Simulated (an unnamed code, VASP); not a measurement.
## Two plane-wave programs on LuPd2O2

```xyz
5
Lattice="-2.1366 2.1366 4.2213 2.1366 -2.1366 4.2213 2.1366 2.1366 -4.2213" Properties=species:S:1:pos:R:3 pbc="T T T"
Lu    0.0000    0.0000    4.2213
Pd    0.0000    0.0000    7.0760
Pd    0.0000    0.0000    1.3667
O     0.0000    2.1366    0.0000
O     2.1366    0.0000    0.0000
```

Alike in both runs: functional PBE; k mesh 12 × 12 × 12; occupations gaussian, width 0.1 eV; no spin polarisation.

The unnamed code relaxed the structure, and its values are those at the end. VASP's run is a single point on that final structure, the one shown.

```csv
,VASP,unnamed code
version,VASP 6.6.1,unnamed code
potentials or method,"VASP PAW PBE potentials, release 64 (Lu, Pd_sv_GW, O)","scalar-relativistic, plane waves, PAW"
plane-wave cutoff (eV),700,420
valence electrons in the cell,73,73
```

The unnamed code gave:

```
gap on the k mesh at the Fermi level (eV) : none
pressure (GPa)                            : 0.0
rms of the force components (eV/Å)        : 0.000
```

Q: Which values does VASP return?

A: gap on the k mesh at the Fermi level (eV): none; pressure (GPa): 0.4; rms of the force components (eV/Å): 0.004.

A gap of «none» marks a metal or a gap that the smearing closes.

Neither program's run includes spin-orbit coupling.

Cost of the runs:

|  | unnamed code | VASP |
| --- | --- | --- |
| wall time | 177 s | not given |
| run on | 1 thread | 1 core |
| processor | Arm Neoverse V2 | Intel Xeon Platinum 8488C (Sapphire Rapids) |
| launch command | `dft run input.yaml --threads 1 --pin off --max-ram 2560MiB --backend cpu --events-out ev --progress --plain --runs-dir out` | `mpirun -np 1 vasp_std > vasp.out` |

Each run was timed once on a shared host, so it is rough. The unnamed code's time covers its whole relaxation, of 6 steps. The unnamed code was a development build. These times show the scale of the cost.
